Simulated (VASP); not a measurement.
## Ta4GeIr: single point with PBE

Crystal: Ta4GeIr.

```
CELL_PARAMETERS angstrom
0.00000 3.79698 3.79698
3.79698 0.00000 3.79698
3.79698 3.79698 0.00000
ATOMIC_POSITIONS crystal
Ta 0.12735 0.62422 0.62422
Ta 0.62422 0.62422 0.12735
Ta 0.62422 0.62422 0.62422
Ta 0.62422 0.12735 0.62422
Ge 0.25000 0.25000 0.25000
Ir 0.00000 0.00000 0.00000
```

* Program: VASP 6.6.1
* Task: single point
* Functional: PBE
* Potentials or basis: VASP PAW PBE potentials, release 64 (Ta_pv, Ge_d, Ir)
* Cutoff: 500 eV
* k mesh: 8 × 8 × 8
* Occupations: fermi-dirac, width 0.1 eV
* Spin: no spin polarisation
* Dipole correction: no
* Further INCAR settings: ALGO = Normal; EDIFF = 1e-06; NBANDS = 42

```json
{"Pressure": "0.2 GPa", "Largest force": "0.028 eV/Å", "Band gap on the k mesh": "zero (an odd number of electrons rules out a gap without spin polarisation)"}
```

Forces on the atoms (eV/Å):
```
Ta   0.016 -0.016 -0.016
Ta  -0.016 -0.016  0.016
Ta   0.016  0.016  0.016
Ta  -0.016  0.016 -0.016
Ge   0.000  0.000  0.000
Ir   0.000  0.000  0.000
```

Levels at points of the mesh, in eV from the Fermi level:
| k point | band 30 | band 31 | band 32 | band 33 | band 34 | band 35 | band 36 | band 37 |
| --- | --- | --- | --- | --- | --- | --- | --- | --- |
| (0.00, 0.00, 0.00) | -1.53 | -1.51 | -1.51 | -1.51 | 1.35 | 1.35 | 1.35 | 3.53 |
| (0.50, 0.00, 0.00) | -1.69 | -0.90 | -0.90 | -0.81 | -0.16 | 0.84 | 0.84 | 1.35 |
| (0.50, 0.50, 0.00) | -1.29 | -1.04 | -0.89 | -0.27 | -0.12 | 0.27 | 0.27 | 0.47 |

It took 3.2 min on 1 thread of Intel(R) Xeon(R) Processor (Emerald Rapids) (shared host), peak memory 0.31 GiB.

Caveat: spin-orbit coupling is left out, which moves the levels of the heavy elements.
